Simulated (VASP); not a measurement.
Runs of VASP 6.6.1 on Ga. The structure is that of space group Cmce (No. 64), or close to it. The cells are those of the table. 

```csv
cell,k mesh,cutoff (eV),gap on the mesh (eV),pressure (GPa),largest force (eV/Å)
"a = 4.401, b = 4.401, c = 4.535 Å, angles 90.0, 90.0, 119.1°, 4 atoms",9 × 9 × 8,520,none,0.2,-
"a = 4.401, b = 4.401, c = 4.535 Å, angles 90.0, 90.0, 119.1°, 4 atoms",4 × 4 × 4,550,none,-0.1,0.11
"a = 4.401, b = 4.401, c = 4.535 Å, angles 90.0, 90.0, 119.1°, 4 atoms",8 × 8 × 7,520,none,(a),0.01
"a = 4.459, b = 4.459, c = 4.594 Å, angles 90.0, 90.0, 119.1°, 4 atoms",11 × 11 × 9,520,none,-2.1,0.04
```

Alike in all rows: task single point; level r2SCAN; potentials or basis VASP PAW PBE potentials, release 64 (Ga_d); no spin polarisation; smearing fermi-dirac 0.1 eV.

Task: Estimate the missing entries.

Result: (a) 0.1.

Caveats: some runs use coarse meshes; the PAW data sets were made with another functional, which shifts forces and pressure a little.

A k mesh can miss the band edges, and the runs leave out spin-orbit coupling on Ga.

A gap of «none» marks levels without a gap at the run's occupations.

Cost: 4 timed runs behind this (r2SCAN single point; inputs of 4 atoms) took 3.3 to 10 min of wall time each, on one MPI rank of various Intel Xeon processors. Launch command: `mpirun -np 1 vasp_std > vasp.out`. The hosts were shared with other jobs, which can slow a run.
